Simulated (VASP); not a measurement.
Here is a VASP 6.6.1 calculation.

The input INCAR:

```
PREC = Accurate
ENCUT = 520
EDIFF = 1E-6
ISMEAR = 0
SIGMA = 0.1
LREAL = False
LASPH = True
NELM = 200
ALGO = Normal
ISIF = 2
LWAVE = False
LCHARG = False
ISPIN = 2
MAGMOM = 0 0 1 1 1 1 1 1
LORBIT = 11
LMAXMIX = 4
NBANDS = 46
GGA_COMPAT = False
```

KPOINTS

```
Automatic mesh
0
Gamma
  6 6 6
```

POSCAR

```
TlIrF6
1.0
    0.0000000000      4.5811959400      4.5811959400
    4.5811959400      0.0000000000      4.5811959400
    4.5811959400      4.5811959400      0.0000000000
Tl Ir F
1 1 6
Direct
    0.5000000000      0.5000000000      0.5000000000
    0.0000000000      0.0000000000      0.0000000000
    0.7794569800      0.2205430200      0.2205430200
    0.2205430200      0.2205430200      0.7794569800
    0.2205430200      0.7794569800      0.7794569800
    0.2205430200      0.7794569800      0.2205430200
    0.7794569800      0.2205430200      0.7794569800
    0.7794569800      0.7794569800      0.2205430200
```

Potentials or basis: VASP PAW LDA potentials, release 64 (Tl_d, Ir, F).

Command:

```bash
$ cat potpaw_LDA.64/Tl_d/POTCAR potpaw_LDA.64/Ir/POTCAR potpaw_LDA.64/F/POTCAR > POTCAR
$ mpirun -np 1 vasp_std > vasp.out
```

Problem. Estimate the largest force.

Solution. 2.400 eV/Å.

Problem. What does it give for the site moments?

Solution. Tl -0.01; Ir +1.25; F +0.10 μB.

Forces in eV/Å, atoms in the order of the input:
```
Tl   0.000  0.000  0.000
Ir   0.000  0.000  0.000
F   -2.400  0.000  0.000
F    0.000  0.000 -2.400
F    2.400  0.000  0.000
F    0.000 -2.400  0.000
F    0.000  2.400  0.000
F    0.000  0.000  2.400
```

Timing: the LDA single point behind this (8 atoms in its input) took 9.1 min of wall time on one MPI rank of Intel Xeon 8259CL. The host was shared, so the time is rough.
